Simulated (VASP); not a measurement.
# ZnSe in VASP: relaxation of the atoms with PBE

Aim: the relaxation of the atoms of ZnSe with PBE.

Everything below comes from runs of VASP 6.6.1. Logs are shortened: lines on timing, memory, paths and dates and some standing lists are left out, and cuts for length are marked.

### 1 The cell of the first run

The cell holds a slab with vacuum, 8 atoms: a = 4.054 Å, b = 5.733 Å, c = 22.080 Å, α = 90.00°, β = 90.00°, γ = 90.00°.

### 2 Relaxation of the atoms, PBE

Contents of INCAR:

```
SYSTEM = ZnSe
  PREC = Accurate
  ENCUT = 520
  EDIFF = 1E-7
  ISMEAR = -1
  SIGMA = 0.02
  LREAL = .FALSE.
  LASPH = .TRUE.
  NELM = 60
  ALGO = Normal
  ISIF = 2
  LWAVE = .FALSE.
  LCHARG = .FALSE.
  LDIPOL = .TRUE.
  IDIPOL = 3
  DIPOL = 0.5 0.5 0.500
  GGA = PE
  IBRION = 2
  NSW = 60
  EDIFFG = -0.01
  KPAR = 4
```

Contents of KPOINTS:

```
regular mesh
0
G
  6 5 1
  0 0 0
```

Contents of POSCAR:

```
ZnSe
1.0
    4.0536314796      0.0000000000      0.0000000000
    0.0000000000      5.7327006153      0.0000000000
    0.0000000000      0.0000000000     22.0804000000
Zn Se
4 4
Direct
    0.0000000000      0.8750000000      0.3623112077
    0.5000000000      0.3750000000      0.4541037355
    0.0000000000      0.8750000000      0.5458962639
    0.5000000000      0.3750000000      0.6376887923
    0.5000000000      0.6250000000      0.3623112077
    0.0000000000      0.1250000000      0.4541037355
    0.5000000000      0.6250000000      0.5458962639
    0.0000000000      0.1250000000      0.6376887923
```

Potentials or basis: VASP PAW PBE potentials, release 64 (Zn, Se).

Command:

```
$ cat potpaw_PBE.64/Zn/POTCAR potpaw_PBE.64/Se/POTCAR > POTCAR
$ mpirun -np 4 vasp_std > vasp.out
```

OUTCAR:

```text
SYSTEM = ZnSe
   PREC = Accurate
   ENCUT = 520
   EDIFF = 1E-7
   ISMEAR = -1
   LREAL = .FALSE.
   LASPH = .TRUE.
   NELM = 60
   ISIF = 2
   GGA = PE
   IBRION = 2
   NSW = 60
   EDIFFG = -0.01

 ion  position               nearest neighbor table
   1  0.000  0.875  0.362-   6 2.48   5 2.48   5 2.48
   2  0.500  0.375  0.454-   5 2.48   6 2.48   6 2.48   7 2.48
   3  0.000  0.875  0.546-   7 2.48   7 2.48   8 2.48   6 2.48
   4  0.500  0.375  0.638-   8 2.48   8 2.48   7 2.48
   5  0.500  0.625  0.362-   2 2.48   1 2.48   1 2.48
   6  0.000  0.125  0.454-   1 2.48   2 2.48   2 2.48   3 2.48
   7  0.500  0.625  0.546-   3 2.48   3 2.48   4 2.48   2 2.48
   8  0.000  0.125  0.638-   4 2.48   4 2.48   3 2.48

  LATTYP: Found a simple orthorhombic cell.
 ALAT       =     4.0536314796
 B/A-ratio  =     1.4142135624
 C/A-ratio  =     5.4470664418

  Lattice vectors:

 A1 = (   4.0536314796,   0.0000000000,   0.0000000000)
 A2 = (   0.0000000000,   5.7327006153,   0.0000000000)
 A3 = (   0.0000000000,   0.0000000000,  22.0804000000)

Analysis of symmetry for initial positions (statically):
=====================================================================
 Subroutine PRICEL returns:
 Original cell was already a primitive cell.

 Routine SETGRP: Setting up the symmetry group for a
 simple orthorhombic supercell.

 Subroutine GETGRP returns: Found  4 space group operations
 (whereof  2 operations were pure point group operations)
 out of a pool of  8 trial point group operations.

The static configuration has the point symmetry C_1h.
 The point group associated with its full space group is C_2v.

Analysis of symmetry for dynamics (positions and initial velocities):
=====================================================================
 Subroutine PRICEL returns:
 Original cell was already a primitive cell.

 Routine SETGRP: Setting up the symmetry group for a
 simple orthorhombic supercell.

 Subroutine GETGRP returns: Found  4 space group operations
 (whereof  2 operations were pure point group operations)
 out of a pool of  8 trial point group operations.

The dynamic configuration has the point symmetry C_1h.
 The point group associated with its full space group is C_2v.

[... 118 lines left out ...]
  volume/ion in A,a.u.               =      64.14       432.83
  Fermi-wavevector in a.u.,A,eV,Ry     =   0.850711  1.607611  9.846667  0.723710
  Thomas-Fermi vector in A             =   1.966731
   LORBIT       =      0    0 simple, 1 ext, 2 COOP (PROOUT), +10 PAW based schemes
   GGA     = PE    functional components
   LHFCALC =     F    Hartree Fock is set to
   AEXX    =    0.0000 exact exchange contribution
   IVDW    =     0    specifies the selected vdW correction
   LEPSILON=     F    determine dielectric tensor
   LRPA    =     F    only Hartree local field effects (RPA)
 conjugate gradient relaxation of ions
 non-spin polarized calculation
  energy-cutoff  :      520.00
  volume of cell :      513.11
 maximum number of plane-waves:     13860
   NGX = 15   NGY = 21   NGZ = 83

--------------------------------------- Ionic step        1  -------------------------------------------

 number of electron      72.0000027 magnetization

 Free energy of the ion-electron system (eV)
  ---------------------------------------------------
  ext. energy  EPLUGINS =         0.00000000
  ---------------------------------------------------
  free energy    TOTEN  =       -22.26807321 eV

  energy without entropy =      -22.26807321  energy(sigma->0) =      -22.26807321

------------------------ aborting loop because EDIFF is reached ----------------------------------------

  FORCE on cell =-STRESS in cart. coord.  units (eV):
  Direction    XX          YY          ZZ          XY          YZ          ZX
  --------------------------------------------------------------------------------------
  -------------------------------------------------------------------------------------
  Total       -2.3638603     -2.2087972     -0.4283834      0.0000000      0.0000000      0.0000000
  in kB       -7.3811142     -6.8969323     -1.3376201      0.0000000      0.0000000      0.0000000
  external PRESSURE =      -5.2052222 kB  Pullay stress =       0.0000000 kB
[... 107 lines left out ...]
  FREE ENERGIE OF THE ION-ELECTRON SYSTEM (eV)
  ---------------------------------------------------
  free  energy   TOTEN  =       -22.8596345696 eV

  energy  without entropy=      -22.8596345696  energy(sigma->0) =      -22.85963457

[... ionic steps 4 to 13 ...]

--------------------------------------- Ionic step       14  -------------------------------------------

 number of electron      72.0000012 magnetization

------------------------ aborting loop because EDIFF is reached ----------------------------------------
[... 79 lines left out ...]
--------------------------------------- Ionic step       16  -------------------------------------------

 number of electron      72.0000016 magnetization

 dipolmoment           0.000000      0.000000      0.000000 electrons x Angstroem

 Free energy of the ion-electron system (eV)
  ---------------------------------------------------
  ext. energy  EPLUGINS =         0.00000000
  ---------------------------------------------------
  free energy    TOTEN  =       -23.24726823 eV

  energy without entropy =      -23.24726823  energy(sigma->0) =      -23.24726823

 E-fermi :  -2.7307     XC(G=0):  -3.9274

 val. band max:       -3.1569888666   @ k =   0.0000   0.0000   0.0000
 cond. band min:      -1.3145086000   @ k =   0.0000   0.0000   0.0000
 fundamental gap:      1.8424802666
 Fermi energy:        -2.7307494776

 k-point     1 :       0.0000    0.0000    0.0000
  band No.  band energies     occupation
      1     -15.9581      2.00000
      2     -15.4459      2.00000
      3     -15.0599      2.00000
      4     -15.0436      2.00000
      5      -9.5721      2.00000
      6      -9.5641      2.00000
[... 541 lines left out ...]
     42       1.5152      0.00000
     43       2.7945      0.00000

------------------------ aborting loop because EDIFF is reached ----------------------------------------

 vacuum level on the upper side and lower side of the slab       (xc-potential included)        -0.007        -0.007

  FORCE on cell =-STRESS in cart. coord.  units (eV):
  Direction    XX          YY          ZZ          XY          YZ          ZX
  --------------------------------------------------------------------------------------
  -------------------------------------------------------------------------------------
  Total       -1.3776427     -0.4500610      0.0562658      0.0000000      0.0000000      0.0000000
  in kB       -4.3016662     -1.4053079      0.1756889      0.0000000      0.0000000      0.0000000
  external PRESSURE =      -1.8437618 kB  Pullay stress =       0.0000000 kB
[... 23 lines left out ...]
  FREE ENERGIE OF THE ION-ELECTRON SYSTEM (eV)
  ---------------------------------------------------
  free  energy   TOTEN  =       -23.2472682251 eV

  energy  without entropy=      -23.2472682251  energy(sigma->0) =      -23.24726823

 reached required accuracy - stopping structural energy minimisation

 vacuum level on the upper side and lower side of the slab         2.564         2.564
```

OSZICAR:

```text
N       E                     dE             d eps       ncg     rms          rms(c)
DAV:   1     0.475424867129E+03    0.47542E+03   -0.29368E+04  1048   0.144E+03
[... 250 lines left out ...]
DAV:   1    -0.232471815276E+02   -0.35082E-04   -0.20878E-01  1038   0.223E+00    0.377E-02
DAV:   2    -0.232472710717E+02   -0.89544E-04   -0.10270E-03  1182   0.170E-01    0.238E-02
DAV:   3    -0.232472696073E+02    0.14644E-05   -0.20342E-05  1210   0.436E-02    0.182E-02
DAV:   4    -0.232472684331E+02    0.11742E-05   -0.61156E-06  1170   0.419E-02    0.915E-03
DAV:   5    -0.232472682045E+02    0.22861E-06   -0.35019E-06  1242   0.365E-02    0.289E-03
DAV:   6    -0.232472682407E+02   -0.36222E-07   -0.11913E-06  1207   0.740E-03    0.227E-03
DAV:   7    -0.232472682251E+02    0.15630E-07   -0.48703E-07   975   0.579E-03
  16 F= -.23247268E+02 E0= -.23247268E+02  d E =-.121731E-03
```

Run time: 19 min. Hardware: 4 MPI ranks of AMD EPYC 7R13 (Zen 3), shared host; peak memory 0.7 GiB.

What came out:

* Free energy: -23.2473 eV
* Energy gained by relaxing: 122.4 meV/atom
* Ionic steps: 16
* Largest force after relaxing: 0.009 eV/Å
* Band gap on the k mesh: 1.84 eV

Forces in eV/Å, atoms in the order of the input:
```
Zn   0.000  0.000 -0.002
Zn   0.000 -0.006 -0.002
Zn   0.000 -0.006  0.002
Zn   0.000  0.000  0.002
Se   0.000  0.008 -0.005
Se   0.000 -0.002 -0.008
Se   0.000 -0.002  0.008
Se   0.000  0.008  0.005
```

Step by step:
```
step  energy change (eV)  largest force (eV/Å)  pressure (GPa)
   1              0.0000                1.4182           -0.52
   2             -0.2694                1.1172           -0.43
   3             -0.5916                0.6282           -0.17
   4             -0.5983                0.6654           -0.13
   5             -0.7597                0.5057           -0.26
   6             -0.9387                0.2350           -0.56
   7             -0.9530                0.1807           -0.42
   8             -0.9536                0.2211           -0.39
   9             -0.9667                0.1471           -0.32
  10             -0.9782                0.0516           -0.17
  11             -0.9783                0.0574           -0.16
  12             -0.9787                0.0271           -0.16
  13             -0.9788                0.0179           -0.16
  14             -0.9790                0.0171           -0.17
  15             -0.9791                0.0167           -0.18
  16             -0.9792                0.0094           -0.18
```

Final structure:
```
Zn Se
1.0
     4.05363    0.00000    0.00000
     0.00000    5.73270    0.00000
     0.00000    0.00000   22.08040
Zn Se
4 4
Direct
  0.00000 0.82569 0.38525
  0.50000 0.39877 0.44739
  0.00000 0.89877 0.55261
  0.50000 0.32569 0.61475
  0.50000 0.62942 0.35386
  0.00000 0.14612 0.45701
  0.50000 0.64612 0.54299
  0.00000 0.12942 0.64614
```
